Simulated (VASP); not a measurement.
A run of VASP 6.6.1:

File INCAR:

```
PREC = Accurate
ENCUT = 500
EDIFF = 1E-6
ISMEAR = 0
SIGMA = 0.1
LREAL = False
LASPH = True
NELM = 120
ALGO = Normal
ISIF = 2
LWAVE = False
LCHARG = True
GGA = PE
LELF = True
LVHAR = True
NBANDS = 18
GGA_COMPAT = False
```

The input KPOINTS:

```
regular mesh
0
Gamma
  6 6 6
```

The input POSCAR:

```
TlPd
1.0
    0.0000000000      2.9133336200      2.9133336200
    2.9133336200      0.0000000000      2.9133336200
    2.9133336200      2.9133336200      0.0000000000
Tl Pd
1 1
Direct
    0.2448760000      0.2635180000      0.2443870000
    0.0065910000      0.0029090000     -0.0029410000
```

Potentials or basis: VASP PAW PBE potentials, release 64 (Tl_d, Pd).

The run is started by

```bash
$ cat potpaw_PBE.64/Tl_d/POTCAR potpaw_PBE.64/Pd/POTCAR > POTCAR
$ mpirun -np 1 vasp_std > vasp.out
```

Hardware: 1 thread of Intel Xeon 8259CL (shared host).

Task: Estimate the wall time of this run.

Result: It took 89 s on 1 thread of Intel Xeon 8259CL, on a shared host, peak memory 0.24 GiB. Counts: scf iterations 12, k points 112.
